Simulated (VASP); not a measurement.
# Si5P: single point with PBE

Si5P:

```
Si P
1.0
     3.42430    0.00000    0.00000
    -1.71215    2.96553    0.00000
     0.00000    0.00000    9.42342
Si P
5 1
Direct
  0.66667 0.33333 0.83843
  0.00000 0.00000 0.00000
  0.66667 0.33333 0.16157
  0.00000 0.00000 0.33268
  0.00000 0.00000 0.66732
  0.66667 0.33333 0.50000
```

The cell was generated, and may not be a known phase.

| Item | Value |
| --- | --- |
| Program | VASP 6.6.1 |
| Task | single point |
| Functional | PBE |
| Potentials or basis | VASP PAW PBE potentials, release 64 (Si, P) |
| Cutoff | 500 eV |
| k mesh | 6 × 6 × 2 |
| Occupations | gaussian, width 0.1 eV |
| Spin | no spin polarisation |

```json
{
 "Pressure": "0.1 GPa",
 "Largest force": "0.041 eV/Å",
 "Band gap on the k mesh": "zero (an odd number of electrons rules out a gap without spin polarisation)"
}
```

Forces on the atoms (eV/Å):
```
Si   0.000  0.000  0.032
Si   0.000  0.000  0.000
Si   0.000  0.000 -0.032
Si   0.000  0.000  0.041
Si   0.000  0.000 -0.041
P    0.000  0.000  0.000
```

Stress tensor (GPa, compression positive):
```
0.05 0.00 0.00
0.00 0.05 0.00
0.00 0.00 0.19
```

Levels at points of the mesh, in eV from the Fermi level:
```
           k point  band 10  band 11  band 12  band 13  band 14  band 15
(0.00, 0.00, 0.00)     0.64     0.73     1.51     1.51     2.74     3.06
(0.50, 0.00, 0.00)    -2.83    -2.70    -1.57    -0.81     0.14     1.41
(0.00, 0.00, 0.50)     0.28     1.63     2.36     2.36     3.09     3.09
(0.50, 0.00, 0.50)    -2.07    -1.44    -1.28     0.45     0.46     0.60
```

It took 49 s on 1 thread of Intel Xeon 8481C, with other jobs on the host, peak memory 0.22 GiB.

Caveat: an odd number of electrons without spin polarisation forces a metal; a magnetic or distorted state may lie lower.
